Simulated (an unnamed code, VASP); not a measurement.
**TaN: VASP beside the unnamed code**

The input INCAR:

```
  PREC = Accurate
  ENCUT = 700
  EDIFF = 1E-6
  ISMEAR = -1
  SIGMA = 0.1
  LREAL = False
  LASPH = True
  NELM = 120
  ALGO = Normal
  ISIF = 2
  LWAVE = False
  LCHARG = True
  GGA = CA
  LELF = True
  LVHAR = True
  NBANDS = 36
  GGA_COMPAT = False
```

Contents of KPOINTS:

```
regular mesh
0
Gamma
  5 5 8
```

POSCAR

```
TaN
1.0
    2.6032410000      4.5089440000      0.0000000000
   -2.6032410000      4.5089440000      0.0000000000
    0.0000000000      0.0000000000      2.9200480000
Ta N
3 3
Direct
    0.0000000000      0.0000000000      0.0000000000
    0.3333000000      0.3334000000      0.5000000000
    0.6666000000      0.6667000000      0.5000000000
    0.5000000000      0.5000000000      0.0000000000
    0.5000000000      0.0000000000      0.0000000000
    0.0000000000      0.5000000000      0.0000000000
```

Input for the unnamed code:

```yaml
crystal:
  lattice:
    - [2.603241, 4.508944, 0.0]
    - [-2.603241, 4.508944, 0.0]
    - [0.0, 0.0, 2.920048]
  atoms:
    - { symbol: Ta, position: [0.0, 0.0, 0.0] }
    - { symbol: "N", position: [0.5, 0.5, 0.0] }
    - { symbol: "N", position: [0.5, 0.0, 0.0] }
    - { symbol: "N", position: [0.0, 0.5, 0.0] }
    - { symbol: Ta, position: [0.3333, 0.3334, 0.5] }
    - { symbol: Ta, position: [0.6666, 0.6667, 0.5] }
  symmetry: { tolerance: 0.0003 }
kpoints:
  mp_grid: { grid: [5, 5, 8], shift: [0, 0, 0] }
magnetization:
  spin_polarized: false
scf:
  occupations: { method: fermi_dirac }
  lower_state_search: "off"
hamiltonian:
  pseudopotentials: { kind: paw }
  xc: lda
basis:
  ecutwfc: 420
output:
  forces: true
  stress: true
  eigenvalues: true
```

Alike in both runs: task single point; functional LDA; k mesh 5 × 5 × 8; no spin polarisation.

```csv
,VASP,unnamed code
version,VASP 6.6.1,unnamed code
potentials or method,"VASP PAW LDA potentials, release 64 (Ta_sv_GW, N)",PAW plane waves
plane-wave cutoff (eV),700,420
occupations,"fermi-dirac, width 0.1 eV",fermi-dirac
valence electrons in the cell,54,54
```

The unnamed code gave:

```
gap on the k mesh at the Fermi level (eV) : none
pressure (GPa)                            : -8.6
```

Estimate VASP's values.

gap on the k mesh at the Fermi level (eV): none; pressure (GPa): -7.7.

LDA's correlation is that of Perdew and Zunger in VASP and of Perdew and Wang (1992) in the unnamed code. A gap of «none» marks a metal or a gap that the smearing closes. The unnamed code's warnings: structure snapped to symmetry.

Neither program's run includes spin-orbit coupling.

Cost of the runs:

|  | VASP | unnamed code |
| --- | --- | --- |
| wall time | not given | 3.5 s |
| run on | 1 core | 1 thread |
| processor | AMD EPYC 7R13 (Zen 3) | Intel Xeon Platinum 8259CL (Skylake/Cascade Lake) |
| launch command | `mpirun -np 1 vasp_std > vasp.out` | `dft run input.yaml --threads 1 --pin off --max-ram 2560MiB --backend cpu --events-out ev --progress --plain --runs-dir out` |

Each run was timed once on a shared host, so it is rough. A time includes anything else that the run computed. The unnamed code was a development build.
